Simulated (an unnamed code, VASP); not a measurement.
NiO: VASP beside the unnamed code

```
Ni O
1.0
     0.00000    2.09131    2.09131
     2.09131    0.00000    2.09131
     4.18262    4.18262    0.00000
Ni O
2 2
Direct
  0.00000 0.00000 0.00000
  0.00000 0.00000 0.50000
  0.50000 0.50000 0.25000
  0.50000 0.50000 0.75000
```

Alike in both runs: task single point; functional PBEsol; k mesh 9 × 9 × 9; occupations gaussian, width 0.05 eV; collinear spin.

```csv
,VASP,unnamed code
version,VASP 6.6.1,unnamed code
potentials or method,"VASP PAW PBE potentials, release 64 (Ni, O)","scalar-relativistic, plane waves, PAW"
plane-wave cutoff (eV),600,420
valence electrons in the cell,32,48
```

VASP gave:

* gap on the k mesh at the Fermi level (eV): none
* pressure (GPa): -9.1
* net moment per atom (μB): 0.70
* size of the moment on the site where the two differ most (μB): 1.16

Problem. What did the unnamed code give for the same quantities?

Solution. gap on the k mesh at the Fermi level (eV): none; pressure (GPa): -8.6; net moment per atom (μB): 0.73; size of the moment on the site where the two differ most (μB): 1.20.

VASP's potentials were made for PBE, not for PBEsol. Site moments also hang on the region over which each program counts them. A gap of «none» marks a metal or a gap that the smearing closes. The functional is the same, so the differences come from potentials, cutoffs and numerics. VASP's potentials hold 32 valence electrons a cell and the unnamed code's 48, so a difference there can come from the potentials and not from the codes. The unnamed code's warnings: stress scf threshold loose.

How long it took:

- unnamed code: 8.4 s of wall time on 2 threads of an Intel Xeon 6975P-C (Granite Rapids), started by `dft run input.yaml --threads 2 --pin off --max-ram 3072MiB --backend cpu --events-out ev --progress --plain --runs-dir out`.

Each time is that of a single run on a host shared with other jobs, which can slow it. A run may also have computed things that aren't shown. The unnamed code was a development build. These times show the scale of the cost.
